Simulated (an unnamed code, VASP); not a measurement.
## La2Os in VASP and in the unnamed code

```
La Os
1.0
     4.25610    0.00000    0.00000
    -2.12805    3.68589    0.00000
     0.00000    0.00000    6.51500
La Os
2 1
Direct
  0.33333 0.66667 0.22409
  0.66667 0.33333 0.77591
  0.00000 0.00000 0.00000
```

Change from the starting cell: relaxed end of: species swapped into the Te2Rh type (P-3m1, No. 164).

Alike in both runs: functional PBE; k mesh 12 × 12 × 8; occupations gaussian, width 0.1 eV; no spin polarisation.

The unnamed code relaxed the structure, and its values are those at the end. VASP's run is a single point on that final structure, the one shown.

|  | VASP | unnamed code |
| --- | --- | --- |
| version | VASP 6.6.1 | unnamed code |
| potentials or method | VASP PAW PBE potentials, release 64 (La, Os) | scalar-relativistic, plane waves, PAW |
| plane-wave cutoff (eV) | 520 | 420 |
| valence electrons in the cell | 30 | 38 |

The unnamed code gave:

| Property | Result |
| --- | --- |
| gap on the k mesh at the Fermi level (eV) | none |
| pressure (GPa) | 0.0 |
| rms of the force components (eV/Å) | 0.001 |

**Question.** Which values does VASP return?

**Answer.** gap on the k mesh at the Fermi level (eV): none; pressure (GPa): 0.1; rms of the force components (eV/Å): 0.008.

A gap of «none» marks a metal or a gap that the smearing closes. The functional is the same, so the differences come from potentials, cutoffs and numerics. VASP's potentials hold 30 valence electrons a cell and the unnamed code's 38, so a difference there can come from the potentials and not from the codes.

Neither program's run includes spin-orbit coupling.

Cost of the runs:

|  | VASP | unnamed code |
| --- | --- | --- |
| wall time | not given | 22 s |
| run on | 1 core | 1 thread |
| processor | Intel Xeon Platinum 8375C (Ice Lake) | Intel Xeon 6975P-C (Granite Rapids) |
| launch command | `mpirun -np 1 vasp_std > vasp.out` | `dft run input.yaml --threads 1 --pin off --max-ram 3072MiB --backend cpu --events-out ev --progress --plain --runs-dir out` |

Each time is that of a single run on a shared host, so it is rough. The unnamed code's time covers its whole relaxation, of 2 steps. The unnamed code was a development build.
